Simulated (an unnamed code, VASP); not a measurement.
One calculation of Co, two programs

File INCAR:

```
SYSTEM = Co
ALGO = Normal
EDIFF = 1E-6
ENCUT = 690
GGA = PE
GGA_COMPAT = .FALSE.
ISIF = 2
ISMEAR = 0
ISPIN = 2
LASPH = .TRUE.
LCHARG = .FALSE.
LMAXMIX = 4
LORBIT = 11
LREAL = .FALSE.
LWAVE = .FALSE.
MAGMOM = 1.5
NBANDS = 18
NELM = 200
PREC = Accurate
SIGMA = 0.05
```

The input KPOINTS:

```
k-points
0
G
  20 20 20
  0 0 0
```

File POSCAR:

```
Co
1.0
   -1.4055224055      1.4055224055      1.4055224055
    1.4055224055     -1.4055224055      1.4055224055
    1.4055224055      1.4055224055     -1.4055224055
Co
1
Direct
    0.0000000000      0.0000000000      0.0000000000
```

Input for the unnamed code:

```yaml
crystal:
  lattice:
    - [-1.4055224055, 1.4055224055, 1.4055224055]
    - [1.4055224055, -1.4055224055, 1.4055224055]
    - [1.4055224055, 1.4055224055, -1.4055224055]
  atoms:
    - { symbol: Co, position: [0.0, 0.0, 0.0], spin: 1.5 }
basis:
  ecutwfc: 420
  ecutrho_ratio: 4
kpoints:
  mp_grid: { grid: [20, 20, 20] }
hamiltonian:
  xc: pbe
scf:
  occupations: { method: gaussian, width: 0.05 }
output:
  forces: true
  stress: true
  eigenvalues: true
  populations: true
magnetization:
  spin_polarized: true
```

Alike in both runs: task single point; functional PBE; k mesh 20 × 20 × 20; occupations gaussian, width 0.05 eV; collinear spin.

|  | VASP | unnamed code |
| --- | --- | --- |
| version | VASP 6.6.1 | unnamed code |
| potentials or method | VASP PAW PBE potentials, release 64 (Co_sv) | scalar-relativistic, plane waves, PAW |
| plane-wave cutoff (eV) | 690 | 420 |
| valence electrons in the cell | 17 | 17 |

```csv
,VASP,unnamed code,unnamed code less VASP
gap on the k mesh at the Fermi level (eV),none,none,-
pressure (GPa),-1.6,-0.3,+1.25
net moment per atom (μB),1.74,1.74,+0.003
size of the moment on the site where the two differ most (μB),1.80,1.81,+0.014
```

Site moments also hang on the region over which each program counts them. A gap of «none» marks a metal or a gap that the smearing closes.
